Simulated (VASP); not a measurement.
Write the native input for VASP 6.6.1 that does the following.

| Quantity | Value |
| --- | --- |
| Task | single point |
| Functional | PBEsol |
| Potentials or basis | VASP PAW PBE potentials, release 64 (Rh_pv) |
| Cutoff | 500 eV |
| k mesh | 18 × 18 × 10 |
| Occupations | gaussian, width 0.15 eV |
| Spin | no spin polarisation |
| Dipole correction | no |
| Further INCAR settings | ALGO = Normal; EDIFF = 1e-06; NBANDS = 22 |

The structure of Rh lies in POSCAR:

```
Rh
1.0
    2.6261000000      0.0000000000      0.0000000000
   -1.3130500000      2.2742693129      0.0000000000
    0.0000000000      0.0000000000      4.4737000000
Rh
2
Direct
    0.6666666667      0.3333333333      0.7500000000
    0.3333333333      0.6666666667      0.2500000000
```

This isn't the form of Rh at room conditions, which is fcc.

The input as run:

INCAR

```
SYSTEM = Rh
PREC     = Accurate       ! precision mode
ENCUT    = 500            ! plane-wave cutoff, eV
EDIFF    = 1E-6           ! SCF threshold, eV
ISMEAR   = 0              ! smearing method
SIGMA    = 0.15           ! smearing width, eV
LREAL    = .FALSE.        ! projectors in reciprocal space
LASPH    = .TRUE.         ! aspherical terms in the spheres
NELM     = 120            ! most SCF steps
ALGO     = Normal         ! electronic algorithm
ISIF     = 2              ! what is computed and relaxed
LWAVE    = .FALSE.        ! write WAVECAR
LCHARG   = .FALSE.        ! write CHGCAR
GGA      = PS             ! functional
NBANDS   = 22             ! bands
GGA_COMPAT= .FALSE.
```

KPOINTS

```
regular mesh
0
G
  18 18 10
  0 0 0
```

Potentials or basis: VASP PAW PBE potentials, release 64 (Rh_pv).

Command:

```console
$ cat potpaw_PBE.64/Rh_pv/POTCAR > POTCAR
$ mpirun -np 1 vasp_std > vasp.out
```

Results of the run:

```yaml
Pressure: 5.1 GPa
Band_gap_on_the_k_mesh: zero (bands 15 and 16 overlap by 2.75 eV)
```

Caveat: the stress differs along the axes, from -6 to 11 GPa; the PAW data sets were made with another functional, which shifts forces and pressure a little.

Run time: 70 s on 1 thread of Intel Xeon 8481C, on a shared host, peak memory 0.22 GiB.
